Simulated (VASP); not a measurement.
HfO2:

```xyz
3
Lattice="0.0000 2.5292 2.5292 2.5292 0.0000 2.5292 2.5292 2.5292 0.0000" Properties=species:S:1:pos:R:3 pbc="T T T"
Hf    0.0000    0.0000    0.0000
O     1.2646    1.2646    1.2646
O     3.7938    3.7938    3.7938
```

Base run:

```yaml
Program: VASP 6.6.1
Functional: PBE
Potentials_or_basis: VASP PAW PBE potentials, release 64 (Hf_pv, O)
Cutoff: 600 eV
k_mesh: 10 × 10 × 10
Occupations: gaussian, width 0.01 eV
Spin: no spin polarisation
```

Its results: band gap on the k mesh 3.82 eV; pressure 1.9 GPa.

Task: The run is repeated on the same cell with these changes: functional from PBE to r2SCAN; cutoff from 600 eV to 660 eV; k mesh from 10 × 10 × 10 to 4 × 4 × 4. What comes out?

Result: Band gap on the k mesh 4.32 eV; pressure -4.3 GPa.

Several settings changed at once.

Caveats: some runs use coarse meshes; spin-orbit coupling is left out, which moves the levels of the heavy elements; the PAW data sets were made with another functional, which shifts forces and pressure a little (at least some runs).

A k mesh can miss the band edges.

Wall times with 3 atoms in the input: PBE single point, 32 s; r2SCAN single point, 54 s. They ran on one MPI rank of AMD EPYC 7R43 (Zen 3). Launch command: `mpirun -np 1 vasp_std > vasp.out`. This isn't a like-for-like benchmark. The hosts were shared, so the times are rough.
